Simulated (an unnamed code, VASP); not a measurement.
Two plane-wave programs on H6Rh

Contents of INCAR:

```
SYSTEM = H6Rh
  PREC = Accurate
  ENCUT = 600
  EDIFF = 1E-7
  ISMEAR = 0
  SIGMA = 0.1
  LREAL = .False.
  LASPH = .True.
  NELM = 80
  ALGO = Normal
  ISIF = 3
  LWAVE = .False.
  LCHARG = .False.
  GGA = PE
  IBRION = 2
  NSW = 90
  EDIFFG = -0.04
```

The input KPOINTS:

```
Automatic mesh
0
Gamma
  6 6 6
  0 0 0
```

POSCAR

```
H6Rh
1.0
    0.0000000000      3.0728766000      3.0728766000
    3.0728766000      0.0000000000      3.0728766000
    3.0728766000      3.0728766000      0.0000000000
H Rh
6 1
Direct
    0.1828826000      0.1828826000      0.1828826000
    0.1828826000      0.1828826000      0.4513521900
    0.1828826000      0.4513521900      0.1828826000
    0.4513521900      0.1828826000      0.1828826000
    0.7500000000      0.7500000000      0.7500000000
    0.5000000000      0.5000000000      0.5000000000
    0.0000000000      0.0000000000      0.0000000000
```

Input for the unnamed code:

```yaml
crystal:
  lattice:
    - [0.0, 3.0728766, 3.0728766]
    - [3.0728766, 0.0, 3.0728766]
    - [3.0728766, 3.0728766, 0.0]
  atoms:
    - { symbol: H, position: [0.1828826, 0.1828826, 0.1828826] }
    - { symbol: H, position: [0.1828826, 0.1828826, 0.45135219] }
    - { symbol: H, position: [0.1828826, 0.45135219, 0.1828826] }
    - { symbol: H, position: [0.45135219, 0.1828826, 0.1828826] }
    - { symbol: H, position: [0.75, 0.75, 0.75] }
    - { symbol: H, position: [0.5, 0.5, 0.5] }
    - { symbol: Rh, position: [0.0, 0.0, 0.0] }
basis:
  ecutwfc: 420
kpoints:
  mp_grid: { grid: [6, 6, 6] }
hamiltonian:
  xc: pbe
scf:
  occupations: { method: gaussian, width: 0.1 }
  lower_state_search: "off"
output:
  forces: true
  stress: true
  eigenvalues: true
relax:
  adjacent_minimum: "off"
  f_tol: 0.04
  max_steps: 70
  cell: { stress_tol: 0.4 }
```

Alike in both runs: task relaxation of cell and atoms; functional PBE; k mesh 6 × 6 × 6; occupations gaussian, width 0.1 eV; no spin polarisation.

|  | VASP | unnamed code |
| --- | --- | --- |
| version | VASP 6.6.1 | unnamed code |
| potentials or method | VASP PAW PBE potentials, release 64 (H, Rh_pv), cutoff 600 eV | scalar-relativistic, plane waves, PAW |
| valence electrons in the cell | 21 | 23 |

```tsv
	VASP	unnamed code	unnamed code less VASP
gap on the k mesh at the Fermi level, each at its own relaxed structure (eV)	none	none	-
relaxed volume (Å³/atom)	6.78	6.84	+0.061
relaxed length of the cell vector where the two differ most in proportion (Å)	4.064	4.076	+0.0122
```

A gap of «none» marks a metal or a gap that the smearing closes. VASP's potentials hold 21 valence electrons a cell and the unnamed code's 23, so a difference there can come from the potentials and not from the codes.

Noted on VASP's run: the volume moved by over 15 %.

How long it took:

|  | unnamed code | VASP |
| --- | --- | --- |
| wall time | 22 s | not given |
| run on | 1 thread | 1 core |
| processor | Arm Neoverse N1 | AMD EPYC 7R43 (Zen 3) |
| launch command | `dft run input.yaml --threads 1 --pin off --max-ram 2048MiB --backend cpu --events-out ev --progress --plain --runs-dir out` | `mpirun -np 1 vasp_std > vasp.out` |

Each run was timed once on a host shared with other jobs, which can slow it. The unnamed code's time covers its whole relaxation, of 7 steps. The unnamed code was a development build. These times show the scale of the cost.
